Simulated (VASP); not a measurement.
Write the native input for VASP 6.6.1 that does the following.

```
Task                   : single point
Functional             : PBE
Potentials or basis    : VASP PAW PBE potentials, release 64 (In_d, Sb)
Cutoff                 : 520 eV
k mesh                 : 12 × 12 × 12
Occupations            : gaussian, width 0.15 eV
Spin                   : no spin polarisation
Dipole correction      : no
Further INCAR settings : ALGO = Normal; EDIFF = 1e-06; NBANDS = 16
```

The structure of InSb lies in POSCAR:

```
InSb
1.0
    0.0000000000      3.4982280000      2.9799720000
    3.4982280000      0.0000000000      2.9799720000
    3.4982280000      3.4982280000      0.0000000000
In Sb
1 1
Direct
    0.0000000000      0.0000000000      0.0000000000
    0.7500000000      0.7500000000      0.7500000000
```

This cell differs from its parent crystal: strain +0.080 along x and y, -0.080 along z.

The input as run:

INCAR

```
PREC = Accurate
ENCUT = 520
EDIFF = 1E-6
ISMEAR = 0
SIGMA = 0.15
LREAL = F
LASPH = T
NELM = 80
ALGO = Normal
ISIF = 2
LWAVE = F
LCHARG = F
GGA = PE
NBANDS = 16
```

KPOINTS

```
regular mesh
0
Gamma
  12 12 12
```

Potentials or basis: VASP PAW PBE potentials, release 64 (In_d, Sb).

Run with:

```sh
$ cat potpaw_PBE.64/In_d/POTCAR potpaw_PBE.64/Sb/POTCAR > POTCAR
$ mpirun -np 1 vasp_std > vasp.out
```

It gave:

* Pressure: -0.3 GPa
* Band gap on the k mesh: 0.09 eV (least direct gap 0.52 eV)

Caveat: the cell differs from its parent crystal (strain +0.080 along x and y, -0.080 along z); semilocal functionals underestimate gaps, and a narrow one can read as zero; spin-orbit coupling is left out, which moves the levels of the heavy elements.

Wall time 2.2 min on 1 thread of Intel(R) Xeon(R) Platinum 8259CL CPU @ 2.50GHz (Skylake/Cascade Lake) (shared host), peak memory 0.36 GiB.
